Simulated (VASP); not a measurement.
# Al16N17 (a cell with a defect) in VASP: further runs, part 2 of 2

VASP 6.6.1. Earlier steps stand in the parts before.

**4. Single point, PBE**

Contents of INCAR:

```
  PREC = Accurate
  ENCUT = 520
  EDIFF = 1E-6
  ISMEAR = -1
  SIGMA = 0.01
  LREAL = Auto
  LASPH = T
  NELM = 120
  ALGO = Normal
  ISIF = 2
  LWAVE = F
  LCHARG = F
  GGA = PE
  NELECT = 134.0
  NBANDS = 88
  GGA_COMPAT = F
```

Contents of KPOINTS:

```
regular mesh
0
Gamma
  1 1 1
```

Contents of POSCAR:

```
Al16N17
1.0
    6.2595139300      0.0000000600      0.0000000000
   -3.1297570200      5.4208980500      0.0000000000
    0.0000000000      0.0000000000     10.0348065100
Al N
16 17
Direct
    0.3379694564      0.1758099804      0.2480065757
    0.1706528593      0.3431032963      0.4911139039
    0.3280780361      0.1723459788      0.7451337495
    0.1654399233      0.3404860178      0.9991404408
    0.3380089140      0.6776987772      0.2480263070
    0.1710974817      0.8433229970      0.4906314830
    0.3280936162      0.6712788078      0.7451268734
    0.1678753195      0.8416889504      0.9962672414
    0.8302088842      0.1728683959      0.2482070778
    0.6646142367      0.3172383882      0.5064432478
    0.8381489775      0.1768419072      0.7498423604
    0.6634286844      0.3397171360      0.9934915028
    0.8397509954      0.6776273812      0.2452050269
    0.6646446613      0.8630208347      0.5064516187
    0.8353764909      0.6754338333      0.7472904428
    0.6634367248      0.8392135248      0.9934998737
    0.3527243250      0.1863220761      0.4417571974
    0.1674761053      0.3415031924      0.1940695118
    0.3280025741      0.1733718236      0.9362119729
    0.1662459224      0.3409049521      0.6870394554
    0.3527479511      0.6819908703      0.4417986531
    0.1767703923      0.8461339703      0.1858595876
    0.3280257510      0.6701679218      0.9362122718
    0.1652246113      0.8403804956      0.6871927220
    0.8425194931      0.1790987288      0.4388247044
    0.6630524300      0.3391956357      0.1798917596
    0.8341365410      0.1748245293      0.9396901665
    0.6656354331      0.3388458781      0.6975336289
    0.8837722408      0.5772085950      0.4195658377
    0.6630600984      0.8393804713      0.1798852821
    0.8345471082      0.6750211711      0.9380202788
    0.6656744542      0.8423451092      0.6975373160
   -0.1161536677     -0.1776915899      0.4195198976
```

Run with:

```sh
> cat potpaw_PBE.64/Al/POTCAR potpaw_PBE.64/N/POTCAR > POTCAR
> mpirun -np 1 vasp_gam > vasp.out
```

Run time: 2.2 min. Hardware: 1 thread of Intel Xeon (Emerald Rapids), shared host; peak memory 0.4 GiB.

It converged, with:

* Free energy: -225.4730 eV
* Largest force: 0.069 eV/Å

Forces on the atoms (eV/Å):
```
Al  -0.005  0.003  0.000
Al  -0.002  0.000  0.000
Al  -0.005  0.002 -0.003
Al  -0.001  0.003  0.007
Al  -0.001 -0.006 -0.002
Al   0.005  0.006  0.007
Al  -0.003  0.000 -0.003
Al  -0.001  0.001 -0.003
Al   0.006  0.002  0.004
Al  -0.003  0.004 -0.003
Al   0.001  0.001 -0.002
Al  -0.004  0.002  0.000
Al   0.002  0.006 -0.008
Al   0.002 -0.003 -0.004
Al  -0.001  0.003 -0.004
Al  -0.005  0.003 -0.002
N    0.002 -0.001  0.010
N    0.003  0.001 -0.002
N    0.003 -0.002  0.000
N    0.003 -0.002  0.001
N    0.000 -0.003  0.006
N   -0.002 -0.003  0.001
N    0.002  0.000 -0.002
N    0.002 -0.001 -0.005
N    0.010  0.003  0.002
N    0.002  0.001  0.003
N   -0.001 -0.002 -0.001
N   -0.001 -0.004 -0.007
N    0.030 -0.062  0.005
N    0.003 -0.002  0.004
N   -0.001 -0.002  0.000
N   -0.002 -0.004 -0.008
N   -0.041  0.053  0.010
```

Levels at points of the mesh, in eV from the Fermi level:
```tsv
k point	band 65	band 66	band 67	band 68	band 69	band 70
(0.00, 0.00, 0.00)	-1.41	-0.58	-0.31	2.44	3.25	3.37
```

Caveat: the k points lie up to 1.16 Å⁻¹ apart, too coarse for converged energies, forces and pressures; the cell carries a net charge on a neutralising background, which shifts energy and pressure; the cell is charged against a uniform background, so pressure and absolute levels hang on convention.

**5. Single point, PBE**

Contents of INCAR:

```
PREC = Accurate
ENCUT = 520
EDIFF = 1E-6
ISMEAR = -1
SIGMA = 0.01
LREAL = Auto
LASPH = T
NELM = 120
ALGO = Normal
ISIF = 2
LWAVE = F
LCHARG = T
GGA = PE
LELF = T
LVHAR = T
NELECT = 134.0
NBANDS = 88
GGA_COMPAT = F
```

KPOINTS is that of step 4.

Contents of POSCAR:

```
Al16N17
1.0
    6.2595139300      0.0000000600      0.0000000000
   -3.1297570200      5.4208980500      0.0000000000
    0.0000000000      0.0000000000     10.0348065100
Al N
16 17
Direct
    0.3338582021      0.1785372038      0.2414693295
    0.1618321548      0.3355233715      0.4959693039
    0.3322621398      0.1753329377      0.7471175446
    0.1682513514      0.3454934907      0.9988541373
    0.3535506964      0.6720871607      0.2572800978
    0.1659959536      0.8428040793      0.4981321757
    0.3297925392      0.6709006417      0.7443438987
    0.1681941429      0.8471972628      0.9960580695
    0.8336947700      0.1782116065      0.2419874262
    0.6628753039      0.3355283467      0.4959664140
    0.8310542168      0.1729289025      0.7499830707
    0.6664202247      0.3454851840      0.9988559311
    0.8077054959      0.6720878935      0.2572801974
    0.6673973238      0.8456084061      0.5006948559
    0.8302891946      0.6708989759      0.7443460910
    0.6634892419      0.8377855326      0.9990335130
    0.3309115369      0.1726413173      0.4380322626
    0.1725343287      0.3602126385      0.1926435749
    0.3367081846      0.1842358905      0.9367076476
    0.1607332803      0.3354746711      0.6870528090
    0.3328929156      0.6730943741      0.4483674893
    0.3126979936      0.8912194874      0.1703990005
    0.3299839929      0.6705617679      0.9307311497
    0.1655923123      0.8419977553      0.6888662968
    0.8314520273      0.1737197308      0.4379008201
    0.6768567842      0.3602089435      0.1926472621
    0.8321060142      0.1750257875      0.9448634601
    0.6639299150      0.3354814910      0.6870487232
    0.8293964645      0.6731000872      0.4483667917
    0.6696473351      0.8501157774      0.1896667363
    0.8297652821      0.6705604711      0.9307316480
    0.6653996728      0.8416153409      0.6905367825
    0.0676838793     -0.1087847435      0.1703908290
```

Run with:

```sh
> cat potpaw_PBE.64/Al/POTCAR potpaw_PBE.64/N/POTCAR > POTCAR
> mpirun -np 1 vasp_gam > vasp.out
```

It took 1.7 min on 1 thread of Intel Xeon 8481C, shared host; peak memory 0.4 GiB.

The run converged. Its results:

```yaml
Free_energy: -225.4727 eV
Largest_force: 0.074 eV/Å
```

Forces in eV/Å, atoms in the order of the input:
```
Al   0.000  0.001  0.007
Al  -0.004  0.001 -0.001
Al   0.000  0.004 -0.002
Al   0.001 -0.006  0.001
Al  -0.002  0.014 -0.001
Al   0.001  0.001 -0.003
Al  -0.001  0.004 -0.004
Al   0.001  0.002 -0.009
Al   0.003 -0.009  0.000
Al   0.000  0.000  0.000
Al   0.000  0.005  0.001
Al   0.002 -0.007  0.001
Al  -0.003  0.011 -0.001
Al  -0.001 -0.003 -0.003
Al  -0.002  0.003 -0.004
Al  -0.002  0.002  0.007
N    0.000  0.001 -0.005
N    0.001 -0.004  0.002
N    0.001 -0.004  0.002
N    0.002  0.002 -0.001
N    0.002 -0.003 -0.007
N    0.073 -0.004  0.006
N   -0.002  0.001  0.005
N    0.000 -0.003 -0.001
N    0.000  0.001  0.001
N    0.000 -0.003  0.002
N    0.000  0.001  0.001
N   -0.001  0.001 -0.001
N   -0.002 -0.004 -0.007
N    0.000  0.001 -0.001
N    0.003  0.000  0.005
N    0.000 -0.003  0.000
N   -0.072 -0.003  0.007
```

Levels at points of the mesh, in eV from the Fermi level:
| k point | band 63 | band 64 | band 65 | band 66 | band 67 | band 68 | band 69 | band 70 | band 71 | band 72 |
| --- | --- | --- | --- | --- | --- | --- | --- | --- | --- | --- |
| (0.00, 0.00, 0.00) | -1.49 | -1.49 | -1.39 | -0.56 | -0.28 | 2.46 | 3.27 | 3.39 | 3.59 | 3.66 |

Caveat: the k points lie up to 1.16 Å⁻¹ apart, too coarse for converged energies, forces and pressures; the cell carries a net charge on a neutralising background, which shifts energy and pressure; the cell is charged against a uniform background, so pressure and absolute levels hang on convention.
